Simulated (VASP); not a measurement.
Runs of VASP 6.6.1 on Ba. The structure is that of space group Cmmm (No. 65), or close to it. The cells are those of the table. 

| cell | gap on the mesh (eV) | pressure (GPa) |
| --- | --- | --- |
| a = 4.141, b = 4.141, c = 5.871 Å, angles 90.0, 90.0, 123.7°, 1 atom | none | 0.7 |
| a = 4.265, b = 4.265, c = 5.529 Å, angles 90.0, 90.0, 123.7°, 1 atom | none | 0.2 |
| a = 4.016, b = 4.016, c = 5.700 Å, angles 90.0, 90.0, 123.7°, 1 atom | none | 1.1 |
| a = 4.016, b = 4.016, c = 5.614 Å, angles 90.0, 90.0, 123.7°, 1 atom | none | 1.1 |
| a = 4.016, b = 4.016, c = 5.529 Å, angles 90.0, 90.0, 123.7°, 1 atom | none | 1.0 |
| a = 4.078, b = 4.078, c = 5.871 Å, angles 90.0, 90.0, 123.7°, 1 atom | none | (a) |

Alike in all rows: task single point; level r2SCAN; potentials or basis VASP PAW PBE potentials, release 64 (Ba_sv); no spin polarisation; k mesh 14 × 14 × 8; cutoff (eV) 520; smearing gaussian 0.15 eV.

Question: Estimate the missing entries.

Answer: (a) 0.9.

Caveats: the PAW data sets were made with another functional, which shifts forces and pressure a little; spin-orbit coupling is left out, which moves the levels of the heavy elements; the stress differs along the axes, from -3 to 4 GPa (at least some runs); the stress differs along the axes, from -2 to 3 GPa (at least some runs).

A k mesh can miss the band edges, and the runs leave out spin-orbit coupling on Ba.

A gap of «none» marks levels without a gap at the run's occupations.

Timing: 6 timed runs behind this (r2SCAN single point) took 6.2 to 13 min of wall time each (median 9 min), on one MPI rank of Intel Xeon 6975P-C (Granite Rapids). Launch command: `mpirun -np 1 vasp_std > vasp.out`. The hosts were shared with other jobs, which can slow a run.
